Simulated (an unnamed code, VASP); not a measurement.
## One calculation of Pb, two programs

Contents of POSCAR:

```
Pb
1.0
    4.9205489311      0.0000000000      0.0000000000
    0.0000000000      4.9205489311      0.0000000000
    0.0000000000      0.0000000000      4.9205489311
Pb
3
Direct
    0.0000000000      0.5000000000      0.5000000000
    0.5000000000      0.0000000000      0.5000000000
    0.5000000000      0.5000000000      0.0000000000
```

Contents of INCAR.step1:

```
SYSTEM = Pb
PREC     = Accurate       ! precision mode
ENCUT    = 600            ! plane-wave cutoff, eV
ISMEAR   = 0              ! smearing method
SIGMA    = 0.1            ! smearing width, eV
LREAL    = .False.        ! projectors in reciprocal space
LASPH    = .True.         ! aspherical terms in the spheres
NELM     = 80             ! most SCF steps
GGA      = PE             ! functional
ALGO     = Normal         ! electronic algorithm
EDIFF    = 1E-4           ! SCF threshold, eV
LWAVE    = .True.         ! write WAVECAR
LCHARG   = .False.        ! write CHGCAR
```

File INCAR.step2:

```
SYSTEM = Pb
PREC     = Accurate       ! precision mode
ENCUT    = 600            ! plane-wave cutoff, eV
EDIFF    = 1E-6           ! SCF threshold, eV
ISMEAR   = 0              ! smearing method
SIGMA    = 0.1            ! smearing width, eV
LREAL    = .False.        ! projectors in reciprocal space
LASPH    = .True.         ! aspherical terms in the spheres
NELM     = 80             ! most SCF steps
ALGO     = Normal         ! electronic algorithm
ISIF     = 3              ! what is computed and relaxed
LWAVE    = .False.        ! write WAVECAR
LCHARG   = .False.        ! write CHGCAR
METAGGA  = R2SCAN         ! meta-GGA
LMIXTAU  = .True.       
IBRION   = 2              ! ionic algorithm
NSW      = 90             ! ionic steps
EDIFFG   = -0.0325        ! ionic threshold
ISTART   = 1
```

Contents of KPOINTS:

```
Automatic mesh
0
Gamma
  4 4 4
  0 0 0
```

Input for the unnamed code:

```yaml
crystal:
  lattice:
    - [4.9205489311, 0.0, 0.0]
    - [0.0, 4.9205489311, 0.0]
    - [0.0, 0.0, 4.9205489311]
  atoms:
    - { symbol: Pb, position: [0.0, 0.5, 0.5] }
    - { symbol: Pb, position: [0.5, 0.0, 0.5] }
    - { symbol: Pb, position: [0.5, 0.5, 0.0] }
basis:
  ecutwfc: 500
kpoints:
  mp_grid: { grid: [4, 4, 4] }
hamiltonian:
  xc: r2scan
scf:
  occupations: { method: gaussian, width: 0.1 }
output:
  forces: true
  stress: true
  eigenvalues: true
relax:
  adjacent_minimum: "off"
  f_tol: 0.0325
  max_steps: 70
  cell: { stress_tol: 0.24 }
```

Alike in both runs: task relaxation of cell and atoms; functional r2SCAN; k mesh 4 × 4 × 4; occupations gaussian, width 0.1 eV; no spin polarisation.

|  | VASP | unnamed code |
| --- | --- | --- |
| version | VASP 6.6.1 | unnamed code |
| potentials or method | VASP PAW PBE potentials, release 64 (Pb_d) | scalar-relativistic, plane waves, PAW |
| plane-wave cutoff (eV) | 600 | 500 |
| valence electrons in the cell | 42 | 42 |

```csv
,VASP,unnamed code,unnamed code less VASP
"gap on the k mesh at the Fermi level, each at its own relaxed structure (eV)",none,none,-
relaxed volume (Å³/atom),34.82,34.70,-0.119
relaxed length of the cell vector where the two differ most in proportion (Å),4.709,4.704,-0.0054
```

VASP's potentials were made for PBE, not for r2SCAN. A gap of «none» marks a metal or a gap that the smearing closes.

Neither program's run includes spin-orbit coupling.

Cost of the runs:

- unnamed code: 6.4 s of wall time on 2 threads of an Intel Xeon Platinum 8581C (Emerald Rapids), started by `dft run input.yaml --threads 2 --pin off --max-ram 5120MiB --backend cpu --events-out ev --progress --plain --runs-dir out`.

Each time is that of a single run on a shared host, so it is rough. The unnamed code's time covers its whole relaxation, of 4 steps. The unnamed code was a development build.
